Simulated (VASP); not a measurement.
Set up this calculation in VASP 6.6.1, as the native input.

| Quantity | Value |
| --- | --- |
| Task | single point |
| Functional | PBE |
| Potentials or basis | VASP PAW PBE potentials, release 64 (As, S) |
| Cutoff | 500 eV |
| k mesh | 4 × 4 × 6 |
| Occupations | gaussian, width 0.1 eV |
| Spin | no spin polarisation |
| Dipole correction | no |
| Further INCAR settings | ALGO = Normal; EDIFF = 1e-06; NBANDS = 25 |

The structure of As2S lies in POSCAR:

```
As2S
1.0
    5.6574950348      0.0000000000      0.0000000000
    0.0000000000      5.8297585054      0.0000000000
    0.0000000000      0.0000000000      3.8079293503
As S
4 2
Direct
    0.2250000000      0.8250000000      0.5000000000
    0.7250000000      0.6750000000      0.0000000000
    0.7750000000      0.1750000000      0.5000000000
    0.2750000000      0.3250000000      0.0000000000
    0.5000000000      0.5000000000      0.5000000000
    0.0000000000      0.0000000000      0.0000000000
```

The input as run:

INCAR

```
SYSTEM = As2S
  ALGO = Normal
  EDIFF = 1E-6
  ENCUT = 500
  GGA = PE
  GGA_COMPAT = .False.
  ISIF = 2
  ISMEAR = 0
  LASPH = .True.
  LCHARG = .False.
  LREAL = .False.
  LWAVE = .False.
  NBANDS = 25
  NELM = 120
  PREC = Accurate
  SIGMA = 0.1
```

KPOINTS

```
k-points
0
Gamma
  4 4 6
  0 0 0
```

Potentials or basis: VASP PAW PBE potentials, release 64 (As, S).

Run with:

```bash
$ cat potpaw_PBE.64/As/POTCAR potpaw_PBE.64/S/POTCAR > POTCAR
$ mpirun -np 1 vasp_std > vasp.out
```

It gave:

* Pressure: 4.6 GPa
* Largest force: 0.313 eV/Å
* Band gap on the k mesh: zero (bands 16 and 17 overlap by 1.03 eV)

Caveat: the stress differs along the axes, from 2 to 7 GPa.

Run time: 76 s on 1 thread of Intel Xeon 8481C, on a shared host, peak memory 0.27 GiB.
